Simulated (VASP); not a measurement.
# ThBr3 (Pm-3m) in VASP: single point with PBEsol

Aim: the single point of ThBr3 with PBEsol.

All numbers are computed with VASP 6.6.1; they aren't measurements. Logs are shortened: lines on timing, memory, paths and dates and some standing lists are left out, and cuts for length are marked.

### 1 The cell of the first run

It takes space group Pm-3m (No. 221, cubic). Conventional cell: a = 5.690 Å, b = 5.690 Å, c = 5.690 Å, α = 90.00°, β = 90.00°, γ = 90.00°. Th (site symmetry m-3m) has 6 Br at 2.85 Å within 3.7 Å. Within 3.7 Å of Br (site symmetry 4/mmm) lie 2 Th at 2.85 Å.

### 2 Single point, PBEsol

File POSCAR:

```
ThBr3
1.0
    5.6902894212      0.0000000000      0.0000000000
    0.0000000000      5.6902894212      0.0000000000
    0.0000000000      0.0000000000      5.6902894212
Th Br
1 3
Direct
    0.0000000000      0.0000000000      0.0000000000
    0.5000000000      0.0000000000      0.0000000000
    0.0000000000      0.0000000000      0.5000000000
    0.0000000000      0.5000000000      0.0000000000
```

File INCAR.step1:

```
  ALGO = Normal
  EDIFF = 1E-6
  ENCUT = 520
  GGA = PS
  ISIF = 2
  ISMEAR = 0
  LASPH = True
  LCHARG = True
  LMAXMIX = 6
  LREAL = False
  LWAVE = False
  NBANDS = 24
  NELM = 100
  PREC = Accurate
  SIGMA = 0.05
```

File KPOINTS.step1:

```
k-points
0
Gamma
  6 6 6
```

File INCAR.step2:

```
  ALGO = Normal
  EDIFF = 1E-6
  ENCUT = 520
  GGA = PS
  ICHARG = 11
  ISIF = 2
  ISMEAR = -5
  LASPH = True
  LCHARG = False
  LMAXMIX = 6
  LORBIT = 11
  LREAL = False
  LWAVE = False
  NBANDS = 24
  NEDOS = 2001
  NELM = 100
  PREC = Accurate
  SIGMA = 0.05
```

File KPOINTS.step2:

```
k-points
0
Gamma
  9 9 9
```

Potentials or basis: VASP PAW PBE potentials, release 64 (Th, Br).

The run is started by

```console
$ cat potpaw_PBE.64/Th/POTCAR potpaw_PBE.64/Br/POTCAR > POTCAR
$ cp INCAR.step1 INCAR
$ cp KPOINTS.step1 KPOINTS
$ mpirun -np 1 vasp_std > vasp.out
$ cp INCAR.step2 INCAR
$ cp KPOINTS.step2 KPOINTS
$ mpirun -np 1 vasp_std > vasp.out
```

OUTCAR:

```text
EDIFF = 1E-6
   ENCUT = 520
   GGA = PS
   ICHARG = 11
   ISIF = 2
   ISMEAR = -5
   LASPH = True
   LORBIT = 11
   LREAL = False
   NELM = 100
   PREC = Accurate

 ion  position               nearest neighbor table
   1  0.000  0.000  0.000-   2 2.85   3 2.85   4 2.85   3 2.85   4 2.85   2 2.85
   2  0.500  0.000  0.000-   1 2.85   1 2.85
   3  0.000  0.000  0.500-   1 2.85   1 2.85
   4  0.000  0.500  0.000-   1 2.85   1 2.85

  LATTYP: Found a simple cubic cell.
 ALAT       =     5.6902894212

  Lattice vectors:

 A1 = (   5.6902894212,   0.0000000000,   0.0000000000)
 A2 = (   0.0000000000,   5.6902894212,   0.0000000000)
 A3 = (   0.0000000000,   0.0000000000,   5.6902894212)

Analysis of symmetry for initial positions (statically):
=====================================================================
 Subroutine PRICEL returns:
 Original cell was already a primitive cell.

 Routine SETGRP: Setting up the symmetry group for a
 simple cubic supercell.

 Subroutine GETGRP returns: Found 48 space group operations
 (whereof 48 operations were pure point group operations)
 out of a pool of 48 trial point group operations.

The static configuration has the point symmetry O_h .

Analysis of symmetry for dynamics (positions and initial velocities):
=====================================================================
 Subroutine PRICEL returns:
 Original cell was already a primitive cell.

 Routine SETGRP: Setting up the symmetry group for a
 simple cubic supercell.

 Subroutine GETGRP returns: Found 48 space group operations
 (whereof 48 operations were pure point group operations)
 out of a pool of 48 trial point group operations.

The dynamic configuration has the point symmetry O_h .

 Subroutine INISYM returns: Found 48 space group operations
 (whereof 48 operations are pure point group operations),
 and found     1 'primitive' translations

----------------------------------------------------------------------------------------

                                     Primitive cell

  volume of cell :     184.2481

  direct lattice vectors                    reciprocal lattice vectors
     5.690289421  0.000000000  0.000000000     0.175737986  0.000000000  0.000000000
     0.000000000  5.690289421  0.000000000     0.000000000  0.175737986  0.000000000
     0.000000000  0.000000000  5.690289421     0.000000000  0.000000000  0.175737986

  length of vectors
     5.690289421  5.690289421  5.690289421     0.175737986  0.175737986  0.175737986

  position of ions in fractional coordinates (direct lattice)
     0.000000000  0.000000000  0.000000000
     0.500000000  0.000000000  0.000000000
     0.000000000  0.000000000  0.500000000
     0.000000000  0.500000000  0.000000000

  ion indices of the primitive-cell ions
   primitive index   ion index
                 1           1
                 2           2
                 3           3
                 4           4

----------------------------------------------------------------------------------------

 KPOINTS: k-points

Automatic generation of k-mesh.
 Grid dimensions read from file:
 generate k-points for:    9    9    9

 Generating k-lattice:

  Cartesian coordinates                     Fractional coordinates (reciprocal lattice)
     0.019526443  0.000000000  0.000000000     0.111111111  0.000000000  0.000000000
     0.000000000  0.019526443  0.000000000     0.000000000  0.111111111  0.000000000
     0.000000000  0.000000000  0.019526443     0.000000000  0.000000000  0.111111111

  Length of vectors
     0.019526443  0.019526443  0.019526443

  Shift w.r.t. Gamma in fractional coordinates (k-lattice)
     0.000000000  0.000000000  0.000000000

 TETIRR: Found    353 inequivalent tetrahedra from     4374

 Subroutine IBZKPT returns following result:
 ===========================================

 Found     35 irreducible k-points:

 Following reciprocal coordinates:
            Coordinates               Weight
  0.000000  0.000000  0.000000      1.000000
  0.111111  0.000000  0.000000      6.000000
  0.222222  0.000000  0.000000      6.000000
  0.333333  0.000000  0.000000      6.000000
  0.444444  0.000000  0.000000      6.000000
  0.111111  0.111111  0.000000     12.000000
[... 16 lines left out ...]
  0.333333  0.333333  0.111111     24.000000
  0.444444  0.333333  0.111111     48.000000
 [... further k-points ...]
   k-points           NKPTS =     35   k-points in BZ     NKDIM =     35   number of bands    NBANDS=     24
   number of dos      NEDOS =   2001   number of ions     NIONS =      4
   total plane-waves  NPLWV =  74088
   dimension x,y,z NGX =    42 NGY =   42 NGZ =   42
   dimension x,y,z NGXF=    84 NGYF=   84 NGZF=   84
   ions per type =               1   3
   NGX,Y,Z   is equivalent  to a cutoff of  12.27, 12.27, 12.27 a.u.
   NGXF,Y,Z  is equivalent  to a cutoff of  24.54, 24.54, 24.54 a.u.
 SYSTEM =  unknown system
   PREC   = accura    normal or accurate (medium, high low for compatibility)
   ISTART =      0    job   : 0-new  1-cont  2-samecut
   ICHARG =     11    charge: 1-file 2-atom 10-const
   ISPIN  =      1    spin polarized calculation?
   LNONCOLLINEAR =      F non collinear calculations
   LSORBIT =      F    spin-orbit coupling
   LASPH  =      T    aspherical Exc in radial PAW
   ENCUT  =  520.0 eV  38.22 Ry    6.18 a.u.  10.58 10.58 10.58*2*pi/ulx,y,z
   NELM   =    100;   NELMIN=  2; NELMDL=  0     # of ELM steps
   EDIFF  = 0.1E-05   stopping-criterion for ELM
   LREAL  =      F    real-space projection
   EDIFFG = 0.1E-04   stopping-criterion for IOM
   NSW    =      0    number of steps for IOM
   IBRION =     -1    ionic relax: 0-MD 1-quasi-New 2-CG
   NFREE  =      0    steps in history (QN), initial steepest desc. (CG)
   ISIF   =      2    stress and relaxation
   ISYM   =      2    0-nonsym 1-usesym 2-fastsym
   POTIM  = 0.5000    time-step for ionic-motion
   TEBEG  =    0.0;   TEEND  =   0.0 temperature during run
   PSTRESS=    0.0 pullay stress
   NELECT =      33.0000    total number of electrons
   NUPDOWN=      -1.0000    fix difference up-down
   EMIN   =  10.00;   EMAX   =-10.00  energy-range for DOS
   EFERMI =   0.00;   METHOD = LEGACY
   ISMEAR =    -5;   SIGMA  =   0.05  broadening in eV -4-tet -1-fermi 0-gaus
   EFERMI_NEDOS =   21; number of points for ismear=-14 and -15
   IALGO  =     38    algorithm
   IMIX   =      4    mixing-type and parameters
     AMIX     =   0.40;   BMIX     =  1.00
     AMIX_MAG =   1.60;   BMIX_MAG =  1.00
  volume/ion in A,a.u.               =      46.06       310.84
  Fermi-wavevector in a.u.,A,eV,Ry     =   0.922809  1.743856 11.586399  0.851576
  Thomas-Fermi vector in A             =   2.048377
   LORBIT       =     11    0 simple, 1 ext, 2 COOP (PROOUT), +10 PAW based schemes
   GGA     = PS    functional components
   LHFCALC =     F    Hartree Fock is set to
   AEXX    =    0.0000 exact exchange contribution
   IVDW    =     0    specifies the selected vdW correction
   LEPSILON=     F    determine dielectric tensor
   LRPA    =     F    only Hartree local field effects (RPA)
 non-spin polarized calculation
 Fermi weights with tetrahedron method with Bloechl corrections
  energy-cutoff  :      520.00
  volume of cell :      184.25
 maximum number of plane-waves:      4983

 number of electron      32.9999997 magnetization

 Free energy of the ion-electron system (eV)
  ---------------------------------------------------
  ext. energy  EPLUGINS =         0.00000000
  ---------------------------------------------------
  free energy    TOTEN  =       -19.16787703 eV

  energy without entropy =      -19.16787703  energy(sigma->0) =      -19.16787703

 E-fermi :   2.2146     XC(G=0):  -6.8919

 val. band max:        2.2044209415   @ k =   0.3333   0.2222   0.0000
 cond. band min:       2.1934318582   @ k =   0.2222   0.2222   0.0000
 fundamental gap:     -0.0109890832
 Fermi energy:         2.2145608937

 k-point     1 :       0.0000    0.0000    0.0000
  band No.  band energies     occupation
      1     -39.1096      2.00000
      2     -17.2503      2.00000
      3     -17.2503      2.00000
      4     -17.2503      2.00000
      5     -14.9870      2.00000
      6     -14.8075      2.00000
[... 16 lines left out ...]
     23       3.2583      0.00000
     24       3.4000      0.00000

 k-point     2 :       0.1111    0.0000    0.0000
  band No.  band energies     occupation
      1     -39.1096      2.00000
      2     -17.3187      2.00000
      3     -17.2500      2.00000
      4     -17.2500      2.00000
      5     -14.9568      2.00000
      6     -14.8073      2.00000
[... 16 lines left out ...]
     23       3.2616      0.00000
     24       3.3444      0.00000

 k-point     3 :       0.2222    0.0000    0.0000
  band No.  band energies     occupation
      1     -39.1094      2.00000
      2     -17.4701      2.00000
      3     -17.2491      2.00000
      4     -17.2491      2.00000
      5     -14.9355      2.00000
      6     -14.8068      2.00000
[... 16 lines left out ...]
     23       3.2733      0.00000
     24       3.2733      0.00000
[... 514 lines left out ...]
 k-point    23 :       0.3333    0.3333    0.1111
  band No.  band energies     occupation
      1     -39.1090      2.00000
      2     -17.6142      2.00000
      3     -17.6120      2.00000
      4     -17.3140      2.00000
      5     -14.7444      2.00000
      6     -14.1339      2.00000
[... 16 lines left out ...]
     23       3.1164      0.00000
     24       3.5200      0.00000

 k-point    24 :       0.4444    0.3333    0.1111
  band No.  band energies     occupation
      1     -39.1089      2.00000
      2     -17.6976      2.00000
      3     -17.6125      2.00000
      4     -17.3133      2.00000
      5     -14.7428      2.00000
      6     -14.1188      2.00000
[... 16 lines left out ...]
     23       3.1044      0.00000
     24       3.5297      0.00000

 [... further k-points ...]
[... 5 lines left out ...]
  --------------------------------------------------------------------------------------
  -------------------------------------------------------------------------------------
  Total        0.0183213      0.0183213      0.0183213     -0.0000000      0.0000000     -0.0000000
  in kB        0.1593172      0.1593172      0.1593172     -0.0000000      0.0000000     -0.0000000
  external PRESSURE =       0.1593172 kB  Pullay stress =       0.0000000 kB

 VOLUME and BASIS-vectors are now :
 -----------------------------------------------------------------------------
  energy-cutoff  :      520.00
  volume of cell :      184.25
      direct lattice vectors                 reciprocal lattice vectors
     5.690289421  0.000000000  0.000000000     0.175737986  0.000000000  0.000000000
     0.000000000  5.690289421  0.000000000     0.000000000  0.175737986  0.000000000
     0.000000000  0.000000000  5.690289421     0.000000000  0.000000000  0.175737986

 POSITION                                       TOTAL-FORCE (eV/Angst)
 -----------------------------------------------------------------------------------
      0.00000      0.00000      0.00000         0.000000      0.000000      0.000000
      2.84514      0.00000      0.00000         0.000000      0.000000      0.000000
      0.00000      0.00000      2.84514         0.000000      0.000000      0.000000
      0.00000      2.84514      0.00000         0.000000      0.000000      0.000000
 -----------------------------------------------------------------------------------
    total drift:                                0.000000      0.000000     -0.000000

  FREE ENERGIE OF THE ION-ELECTRON SYSTEM (eV)
  ---------------------------------------------------
  free  energy   TOTEN  =       -19.1678770315 eV

  energy  without entropy=      -19.1678770315  energy(sigma->0) =      -19.16787703

 total charge

# of ion       s       p       d       f       tot
--------------------------------------------------
    1        2.090   5.816   1.047   0.413   9.367
    2        1.598   3.264   0.023   0.000   4.885
    3        1.598   3.264   0.023   0.000   4.885
    4        1.598   3.264   0.023   0.000   4.885
--------------------------------------------------
tot          6.883  15.607   1.118   0.413  24.021
```

Run time: 2.4 min. Hardware: 1 thread of AMD EPYC 7R13 (Zen 3), shared host; peak memory 0.32 GiB.

Results:

```
Valence electrons inside the program's atomic spheres : Th 9.37; Br 4.88
```

Caveat: the PAW data sets were made with another functional, which shifts forces and pressure a little; spin-orbit coupling is left out, which moves the levels of the heavy elements; an odd number of electrons without spin polarisation forces a metal; a magnetic or distorted state may lie lower.
